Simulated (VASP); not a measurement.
# Fe (C2/c) in VASP: notebook

The runs below take Fe through single point, with r2SCAN.

All numbers are computed with VASP 6.6.1; they aren't measurements. Logs are shortened: lines on timing, memory, paths and dates and some standing lists are left out, and cuts for length are marked.

## Step 1: The cell of the first run

The typed cell holds 2 atoms: a = 4.150 Å, b = 4.150 Å, c = 2.438 Å, α = 98.22°, β = 98.22°, γ = 146.36°.

## Step 2: Single point, r2SCAN

File POSCAR:

```
Fe
1.0
   -2.8093509569      2.8083034320      1.2007420690
    2.8083034320     -2.8093509569      1.2007420690
    1.4994418958      1.4994418958     -1.2026606127
Fe
2
Direct
    0.9999810409      0.0000189591      1.0000000000
    0.7500189591      0.2499810409      0.5000000000
```

File INCAR.step1:

```
  ALGO = Normal
  EDIFF = 1E-4
  ENCUT = 520
  GGA = PE
  ISMEAR = -1
  ISYM = 0
  LASPH = True
  LCHARG = False
  LREAL = False
  LWAVE = True
  NBANDS = 15
  NELM = 100
  PREC = Accurate
  SIGMA = 0.1
```

File INCAR.step2:

```
  ALGO = Normal
  EDIFF = 1E-7
  ENCUT = 520
  ISIF = 2
  ISMEAR = -1
  ISTART = 1
  ISYM = 0
  LASPH = True
  LCHARG = False
  LMIXTAU = True
  LREAL = False
  LWAVE = False
  METAGGA = R2SCAN
  NBANDS = 15
  NELM = 100
  PREC = Accurate
  SIGMA = 0.1
```

File KPOINTS:

```
k-points
0
Gamma
  14 14 10
```

Potentials or basis: VASP PAW PBE potentials, release 64 (Fe).

Run with:

```bash
$ cat potpaw_PBE.64/Fe/POTCAR > POTCAR
$ cp INCAR.step1 INCAR
$ mpirun -np 1 vasp_std > vasp.out
$ cp INCAR.step2 INCAR
$ mpirun -np 1 vasp_std > vasp.out
```

OUTCAR:

```text
EDIFF = 1E-7
   ENCUT = 520
   ISIF = 2
   ISMEAR = -1
   ISTART = 1
   ISYM = 0
   LASPH = True
   LREAL = False
   METAGGA = R2SCAN
   NELM = 100
   PREC = Accurate

 ion  position               nearest neighbor table
   1  1.000  0.000  0.000-   2 2.33   2 2.33   2 2.33   2 2.33   2 2.88   2 2.88   2 2.88   2 2.88

   2  0.750  0.250  0.500-   1 2.33   1 2.33   1 2.33   1 2.33   1 2.88   1 2.88   1 2.88   1 2.88

IMPORTANT INFORMATION: All symmetrisations will be switched off!
NOSYMM: (Re-)initialisation of all symmetry stuff for point group C_1.

----------------------------------------------------------------------------------------

                                     Primitive cell

  volume of cell :      20.2215

  direct lattice vectors                    reciprocal lattice vectors
    -2.809350957  2.808303432  1.200742069     0.078048427  0.256058665  0.416554900
     2.808303432 -2.809350957  1.200742069     0.256058665  0.078048427  0.416554900
     1.499441896  1.499441896 -1.202660613     0.333574108  0.333574108  0.000291009

  length of vectors
     4.149795475  4.149795475  2.437836038     0.495152080  0.495152080  0.471745117

  position of ions in fractional coordinates (direct lattice)
     0.999981041  0.000018959  1.000000000
     0.750018959  0.249981041  0.500000000

  ion indices of the primitive-cell ions
   primitive index   ion index
                 1           1
                 2           2

----------------------------------------------------------------------------------------

 KPOINTS: k-points

Automatic generation of k-mesh.
 Grid dimensions read from file:
 generate k-points for:   14   14   10

 Generating k-lattice:

  Cartesian coordinates                     Fractional coordinates (reciprocal lattice)
     0.005574888  0.018289905  0.029753921     0.071428571  0.000000000  0.000000000
     0.018289905  0.005574888  0.029753921     0.000000000  0.071428571  0.000000000
     0.033357411  0.033357411  0.000029101     0.000000000  0.000000000  0.100000000

  Length of vectors
     0.035368006  0.035368006  0.047174512

  Shift w.r.t. Gamma in fractional coordinates (k-lattice)
     0.000000000  0.000000000  0.000000000

 Subroutine IBZKPT returns following result:
 ===========================================

 Found    984 irreducible k-points:

 Following reciprocal coordinates:
            Coordinates               Weight
  0.000000  0.000000  0.000000      1.000000
  0.071429  0.000000  0.000000      2.000000
 -0.000000 -0.071429  0.000000      2.000000
  0.142857  0.000000 -0.000000      2.000000
 -0.000000 -0.142857  0.000000      2.000000
  0.214286  0.000000  0.000000      2.000000
[... 16 lines left out ...]
  0.357143  0.071429  0.000000      2.000000
 -0.071429 -0.357143 -0.000000      2.000000
 [... further k-points ...]
   k-points           NKPTS =    984   k-points in BZ     NKDIM =    984   number of bands    NBANDS=     15
   number of dos      NEDOS =    301   number of ions     NIONS =      2
   total plane-waves  NPLWV =  18432
   dimension x,y,z NGX =    32 NGY =   32 NGZ =   18
   dimension x,y,z NGXF=    64 NGYF=   64 NGZF=   36
   ions per type =               2
   NGX,Y,Z   is equivalent  to a cutoff of  12.82, 12.82, 12.27 a.u.
   NGXF,Y,Z  is equivalent  to a cutoff of  25.64, 25.64, 24.55 a.u.
 SYSTEM =  unknown system
   PREC   = accura    normal or accurate (medium, high low for compatibility)
   ISTART =      1    job   : 0-new  1-cont  2-samecut
   ICHARG =      0    charge: 1-file 2-atom 10-const
   ISPIN  =      1    spin polarized calculation?
   LNONCOLLINEAR =      F non collinear calculations
   LSORBIT =      F    spin-orbit coupling
   LASPH  =      T    aspherical Exc in radial PAW
   ENCUT  =  520.0 eV  38.22 Ry    6.18 a.u.   7.72  7.72  4.53*2*pi/ulx,y,z
   NELM   =    100;   NELMIN=  2; NELMDL=  0     # of ELM steps
   EDIFF  = 0.1E-06   stopping-criterion for ELM
   LREAL  =      F    real-space projection
   EDIFFG = 0.1E-05   stopping-criterion for IOM
   NSW    =      0    number of steps for IOM
   IBRION =     -1    ionic relax: 0-MD 1-quasi-New 2-CG
   NFREE  =      0    steps in history (QN), initial steepest desc. (CG)
   ISIF   =      2    stress and relaxation
   ISYM   =      0    0-nonsym 1-usesym 2-fastsym
   POTIM  = 0.5000    time-step for ionic-motion
   TEBEG  =    0.0;   TEEND  =   0.0 temperature during run
   PSTRESS=    0.0 pullay stress
   NELECT =      16.0000    total number of electrons
   NUPDOWN=      -1.0000    fix difference up-down
   EMIN   =  10.00;   EMAX   =-10.00  energy-range for DOS
   EFERMI =   0.00;   METHOD = LEGACY
   ISMEAR =    -1;   SIGMA  =   0.10  broadening in eV -4-tet -1-fermi 0-gaus
   EFERMI_NEDOS =   21; number of points for ismear=-14 and -15
   IALGO  =     38    algorithm
   IMIX   =      4    mixing-type and parameters
     AMIX     =   0.40;   BMIX     =  1.00
     AMIX_MAG =   1.60;   BMIX_MAG =  1.00
  volume/ion in A,a.u.               =      10.11        68.23
  Fermi-wavevector in a.u.,A,eV,Ry     =   1.514179  2.861384 31.194614  2.292739
  Thomas-Fermi vector in A             =   2.623872
   LORBIT       =      0    0 simple, 1 ext, 2 COOP (PROOUT), +10 PAW based schemes
   METAGGA = R2SCAN    functional components
   LHFCALC =     F    Hartree Fock is set to
   AEXX    =    0.0000 exact exchange contribution
   IVDW    =     0    specifies the selected vdW correction
   LEPSILON=     F    determine dielectric tensor
   LRPA    =     F    only Hartree local field effects (RPA)
 non-spin polarized calculation
  energy-cutoff  :      520.00
  volume of cell :       20.22
 maximum number of plane-waves:       565
   NGX = 15   NGY = 15   NGZ =  9

 number of electron      16.0000009 magnetization

 Free energy of the ion-electron system (eV)
  ---------------------------------------------------
  ext. energy  EPLUGINS =         0.00000000
  ---------------------------------------------------
  free energy    TOTEN  =       -26.97908887 eV

  energy without entropy =      -26.85621465  energy(sigma->0) =      -26.91765176

 E-fermi :   6.8693     XC(G=0): -15.0675

 val. band max:        6.8690547547   @ k =   0.0000   0.2857  -0.3000
 cond. band min:       6.8732031265   @ k =  -0.0000   0.0714  -0.4000
 fundamental gap:      0.0041483718
 Fermi energy:         6.8693107147

 k-point     1 :       0.0000    0.0000    0.0000
  band No.  band energies     occupation
      1      -2.5755      2.00000
      2       1.7828      2.00000
      3       4.6357      2.00000
      4       5.0551      2.00000
      5       5.5498      2.00000
      6       5.5707      2.00000
      7       5.8266      1.99994
      8       5.8986      1.99988
      9       6.8591      1.05096
     10       6.9263      0.72229
     11       6.9962      0.43905
     12       7.9637      0.00004
     13      15.6122      0.00000
     14      30.0927      0.00000
     15      32.9058      0.00000

 k-point     2 :       0.0714    0.0000    0.0000
  band No.  band energies     occupation
      1      -2.3553      2.00000
      2       1.9199      2.00000
      3       4.6745      2.00000
      4       5.1034      2.00000
      5       5.4700      2.00000
      6       5.5165      2.00000
      7       5.7285      1.99998
      8       5.8740      1.99990
      9       5.9552      1.99979
     10       6.8918      0.88796
     11       7.6479      0.00083
     12       8.5301      0.00000
     13      15.6927      0.00000
     14      29.7270      0.00000
     15      31.7059      0.00000

 k-point     3 :      -0.0000   -0.0714    0.0000
  band No.  band energies     occupation
      1      -2.3553      2.00000
      2       1.9199      2.00000
      3       4.6745      2.00000
      4       5.1034      2.00000
      5       5.4700      2.00000
      6       5.5165      2.00000
      7       5.7285      1.99998
      8       5.8740      1.99990
      9       5.9552      1.99979
     10       6.8918      0.88796
     11       7.6479      0.00083
     12       8.5301      0.00000
     13      15.6927      0.00000
     14      29.7270      0.00000
     15      31.7059      0.00000

 k-point     4 :       0.1429    0.0000   -0.0000
  band No.  band energies     occupation
      1      -1.7169      2.00000
      2       2.2817      2.00000
      3       4.4690      2.00000
      4       4.8797      2.00000
      5       5.1171      2.00000
      6       5.3177      2.00000
      7       5.6146      1.99999
      8       5.8864      1.99989
      9       6.1897      1.99777
     10       6.7882      1.38487
     11       7.6966      0.00051
     12       9.8045      0.00000
     13      15.9836      0.00000
     14      28.1104      0.00000
     15      29.1831      0.00000

 k-point     5 :      -0.0000   -0.1429    0.0000
  band No.  band energies     occupation
      1      -1.7169      2.00000
      2       2.2817      2.00000
      3       4.4690      2.00000
      4       4.8797      2.00000
      5       5.1171      2.00000
      6       5.3177      2.00000
      7       5.6146      1.99999
      8       5.8864      1.99989
      9       6.1897      1.99777
     10       6.7882      1.38487
     11       7.6966      0.00051
     12       9.8045      0.00000
     13      15.9836      0.00000
     14      28.1104      0.00000
     15      29.1831      0.00000

 k-point     6 :       0.2143    0.0000    0.0000
  band No.  band energies     occupation
      1      -0.7378      2.00000
      2       2.6843      2.00000
      3       3.7020      2.00000
      4       4.5488      2.00000
      5       4.9290      2.00000
      6       5.4408      2.00000
      7       5.7536      1.99997
      8       6.2566      1.99564
      9       6.5913      1.88316
     10       6.6642      1.77210
     11       7.6684      0.00068
     12      10.9808      0.00000
     13      16.6101      0.00000
     14      24.9977      0.00000
     15      26.6693      0.00000

 k-point     7 :      -0.0000   -0.2143   -0.0000
  band No.  band energies     occupation
      1      -0.7378      2.00000
      2       2.6843      2.00000
      3       3.7020      2.00000
      4       4.5488      2.00000
      5       4.9290      2.00000
      6       5.4408      2.00000
      7       5.7536      1.99997
      8       6.2566      1.99564
      9       6.5913      1.88316
     10       6.6642      1.77210
     11       7.6684      0.00068
[... 226 lines left out ...]
      4       4.4451      2.00000
      5       4.7221      2.00000
      6       5.7165      1.99998
      7       5.8791      1.99990
      8       6.7094      1.66365
      9       6.8331      1.17904
     10       7.1008      0.17984
     11       7.6166      0.00114
     12      12.7837      0.00000
     13      16.3846      0.00000
     14      22.3210      0.00000
     15      23.4626      0.00000

 k-point    21 :       0.2857    0.0714    0.0000
  band No.  band energies     occupation
      1       1.2757      2.00000
      2       2.5688      2.00000
      3       2.7901      2.00000
      4       4.3675      2.00000
      5       4.7072      2.00000
      6       5.7232      1.99998
      7       6.4205      1.97776
      8       7.1793      0.08619
      9       7.4227      0.00787
     10       7.5015      0.00359
     11       7.6617      0.00072
     12      13.5086      0.00000
     13      16.7806      0.00000
     14      20.1567      0.00000
     15      21.3193      0.00000

 k-point    22 :      -0.0714   -0.2857   -0.0000
  band No.  band energies     occupation
      1       1.2757      2.00000
      2       2.5688      2.00000
      3       2.7901      2.00000
      4       4.3675      2.00000
      5       4.7072      2.00000
      6       5.7232      1.99998
      7       6.4205      1.97776
      8       7.1793      0.08619
      9       7.4227      0.00787
     10       7.5015      0.00359
     11       7.6617      0.00072
     12      13.5086      0.00000
     13      16.7806      0.00000
     14      20.1567      0.00000
     15      21.3193      0.00000

 k-point    23 :       0.3571    0.0714    0.0000
  band No.  band energies     occupation
      1       1.7311      2.00000
      2       2.3534      2.00000
      3       2.6406      2.00000
      4       4.2481      2.00000
      5       5.0822      2.00000
      6       5.6782      1.99999
      7       6.8314      1.18735
      8       7.4642      0.00521
      9       7.7615      0.00027
     10       7.9721      0.00003
     11       8.3103      0.00000
     12      13.4544      0.00000
     13      15.5318      0.00000
     14      19.4739      0.00000
     15      21.3208      0.00000

 k-point    24 :      -0.0714   -0.3571   -0.0000
  band No.  band energies     occupation
      1       1.7311      2.00000
      2       2.3534      2.00000
      3       2.6406      2.00000
      4       4.2481      2.00000
      5       5.0822      2.00000
      6       5.6782      1.99999
      7       6.8314      1.18735
      8       7.4642      0.00521
      9       7.7615      0.00027
     10       7.9721      0.00003
     11       8.3103      0.00000
     12      13.4544      0.00000
     13      15.5318      0.00000
     14      19.4739      0.00000
     15      21.3208      0.00000

 [... further k-points ...]

------------------------ aborting loop because EDIFF is reached ----------------------------------------

  FORCE on cell =-STRESS in cart. coord.  units (eV):
  Direction    XX          YY          ZZ          XY          YZ          ZX
  --------------------------------------------------------------------------------------
  -------------------------------------------------------------------------------------
  Total        0.0478531      0.0478532      0.0940935      0.0078472      0.0009895      0.0009895
  in kB        3.7914775      3.7914816      7.4551765      0.6217434      0.0783988      0.0783963
  external PRESSURE =       5.0127119 kB  Pullay stress =       0.0000000 kB

 VOLUME and BASIS-vectors are now :
 -----------------------------------------------------------------------------
  energy-cutoff  :      520.00
  volume of cell :       20.22
      direct lattice vectors                 reciprocal lattice vectors
    -2.809350957  2.808303432  1.200742069     0.078048427  0.256058665  0.416554900
     2.808303432 -2.809350957  1.200742069     0.256058665  0.078048427  0.416554900
     1.499441896  1.499441896 -1.202660613     0.333574108  0.333574108  0.000291009

 POSITION                                       TOTAL-FORCE (eV/Angst)
 -----------------------------------------------------------------------------------
     -2.80924      2.80820      1.20074        -0.000363      0.000363      0.000000
     -0.65532      2.15372      0.59941         0.000363     -0.000363     -0.000000
 -----------------------------------------------------------------------------------
    total drift:                               -0.000000      0.000000      0.000000

  FREE ENERGIE OF THE ION-ELECTRON SYSTEM (eV)
  ---------------------------------------------------
  free  energy   TOTEN  =       -26.9790888687 eV

  energy  without entropy=      -26.8562146514  energy(sigma->0) =      -26.91765176
```

It took 7 min on 1 thread of Intel Xeon 6975P-C (Granite Rapids), shared host; peak memory 0.38 GiB.

What came out:

```yaml
Free_energy: -26.9791 eV
Pressure: 0.5 GPa
Band_gap_on_the_k_mesh: zero (bands 8 and 9 overlap by 2.09 eV)
```

Stress tensor (GPa, compression positive):
```
0.38 0.06 0.01
0.06 0.38 0.01
0.01 0.01 0.75
```

Levels at points of the mesh, in eV from the Fermi level:
| k point | band 5 | band 6 | band 7 | band 8 | band 9 | band 10 | band 11 | band 12 |
| --- | --- | --- | --- | --- | --- | --- | --- | --- |
| (0.00, 0.00, 0.00) | -1.32 | -1.30 | -1.04 | -0.97 | -0.01 | 0.06 | 0.13 | 1.09 |
| (0.50, 0.00, 0.00) | -1.30 | -1.20 | -0.11 | 0.52 | 1.05 | 1.24 | 2.52 | 5.45 |
| (0.00, 0.50, 0.00) | -1.30 | -1.20 | -0.11 | 0.52 | 1.05 | 1.24 | 2.52 | 5.45 |
| (0.50, 0.50, 0.00) | -1.61 | -1.60 | -0.83 | -0.82 | -0.78 | -0.77 | 0.91 | 0.92 |
| (0.00, 0.00, 0.50) | -2.58 | -2.58 | 0.20 | 0.20 | 1.13 | 1.13 | 3.84 | 3.84 |
| (0.50, 0.00, 0.50) | -1.30 | -1.22 | -0.12 | 0.53 | 1.05 | 1.24 | 2.52 | 5.43 |
| (0.00, 0.50, 0.50) | -1.30 | -1.22 | -0.12 | 0.53 | 1.05 | 1.24 | 2.52 | 5.43 |
| (0.50, 0.50, 0.50) | -0.37 | -0.37 | 1.10 | 1.10 | 1.20 | 1.20 | 1.31 | 1.31 |

Caveat: the PAW data sets were made with another functional, which shifts forces and pressure a little; the run has no spin polarisation. Spin polarisation is off, so any magnetic state and its effect on volume and gap are missing.

## Step 3: Single point, r2SCAN (8.90 Å³/atom)

This run uses another cell than the first one, of 8.90 Å³/atom.

File POSCAR:

```
Fe
1.0
   -2.6921559921      2.6911521658      1.1506518785
    2.6911521658     -2.6921559921      1.1506518785
    1.4368911348      1.4368911348     -1.1524903882
Fe
2
Direct
    0.9999810409      0.0000189591      1.0000000000
    0.7500189591      0.2499810409      0.5000000000
```

File INCAR.step1:

```
ALGO = Normal ; EDIFF = 1E-4
ENCUT = 520 ; GGA = PE
ISMEAR = -1 ; LASPH = T
LCHARG = F ; LREAL = F
LWAVE = T ; NBANDS = 15
NELM = 80 ; PREC = Accurate
SIGMA = 0.1
```

File INCAR.step2:

```
ALGO = Normal ; EDIFF = 1E-7
ENCUT = 520 ; ISIF = 2
ISMEAR = -1 ; ISTART = 1
LASPH = T ; LCHARG = T
LELF = T ; LMIXTAU = T
LREAL = F ; LVHAR = T
LWAVE = F ; METAGGA = R2SCAN
NBANDS = 15 ; NELM = 80
PREC = Accurate ; SIGMA = 0.1
```

File KPOINTS:

```
k-points
0
Gamma
  17 17 17
```

Potentials or basis: VASP PAW PBE potentials, release 64 (Fe).

Run with:

```bash
$ cat potpaw_PBE.64/Fe/POTCAR > POTCAR
$ cp INCAR.step1 INCAR
$ mpirun -np 1 vasp_std > vasp.out
$ cp INCAR.step2 INCAR
$ mpirun -np 1 vasp_std > vasp.out
```

Run time: 12 min. Hardware: 1 thread of Intel Xeon 6975P-C (Granite Rapids), shared host; peak memory 0.41 GiB.

The run converged. Its results:

| Quantity | Value |
| --- | --- |
| Free energy | -26.6256 eV |
| Pressure | 52.3 GPa |
| Band gap on the k mesh | zero (bands 8 and 9 overlap by 2.39 eV) |

Stress tensor (GPa, compression positive):
```
53.07 -0.91  0.25
-0.91 53.07  0.25
 0.25  0.25 50.82
```

Levels at points of the mesh, in eV from the Fermi level:
| k point | band 6 | band 7 | band 8 | band 9 | band 10 | band 11 |
| --- | --- | --- | --- | --- | --- | --- |
| (0.00, 0.00, 0.00) | -1.58 | -1.25 | -1.18 | 0.01 | 0.07 | 0.15 |

Caveat: the cell stands under pressure; the PAW data sets were made with another functional, which shifts forces and pressure a little; the run has no spin polarisation. Spin polarisation is off, so any magnetic state and its effect on volume and gap are missing.
